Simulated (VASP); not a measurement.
LaTlPd, 9 atoms in the cell. The structure is hexagonal, space group P-62m (No. 189). Conventional cell: a = 7.818 Å, b = 7.818 Å, c = 3.941 Å, α = 90.00°, β = 90.00°, γ = 120.00°. Within 4.2 Å of La (site symmetry m2m) lie 5 Pd at 3.08 to 3.19 Å and 6 Tl at 3.27 to 3.42 Å and 6 La at 3.94 to 4.10 Å. Within 3.7 Å of Tl (site symmetry m2m) lie 4 Pd at 2.82 to 2.94 Å and 6 La at 3.27 to 3.42 Å and 2 Tl at 3.49 Å. Within 3.7 Å of Pd (site symmetry -62m) lie 6 Tl at 2.82 Å and 3 La at 3.19 Å. Within 4.0 Å of Pd (site symmetry -6) lie 3 Tl at 2.94 Å and 6 La at 3.08 Å and 2 Pd at 3.94 Å. 

| Quantity | Value |
| --- | --- |
| Program | VASP 6.6.1 |
| Task | single point |
| Functional | r2SCAN |
| Potentials or basis | VASP PAW PBE potentials, release 64 (La, Tl_d, Pd) |
| Cutoff | 520 eV |
| k mesh | 5 × 5 × 8 |
| Occupations | fermi-dirac, width 0.1 eV |
| Spin | no spin polarisation |
| Dipole correction | no |
| Further INCAR settings | ALGO = Normal; EDIFF = 1e-07; NBANDS = 61 |

Potentials or basis: VASP PAW PBE potentials, release 64 (La, Tl_d, Pd).

Command:

```bash
$ cat potpaw_PBE.64/La/POTCAR potpaw_PBE.64/Tl_d/POTCAR potpaw_PBE.64/Pd/POTCAR > POTCAR
$ cp INCAR.step1 INCAR
$ mpirun -np 1 vasp_std > vasp.out
$ cp INCAR.step2 INCAR
$ mpirun -np 1 vasp_std > vasp.out
```

Hardware: 1 thread of Intel(R) Xeon(R) Platinum 8488C (Sapphire Rapids), on a shared host.

Q: Estimate the wall time of this run.

A: Wall time 56 min on 1 thread of Intel(R) Xeon(R) Platinum 8488C (Sapphire Rapids), with other jobs on the host, peak memory 0.56 GiB. Counts: k points 25.
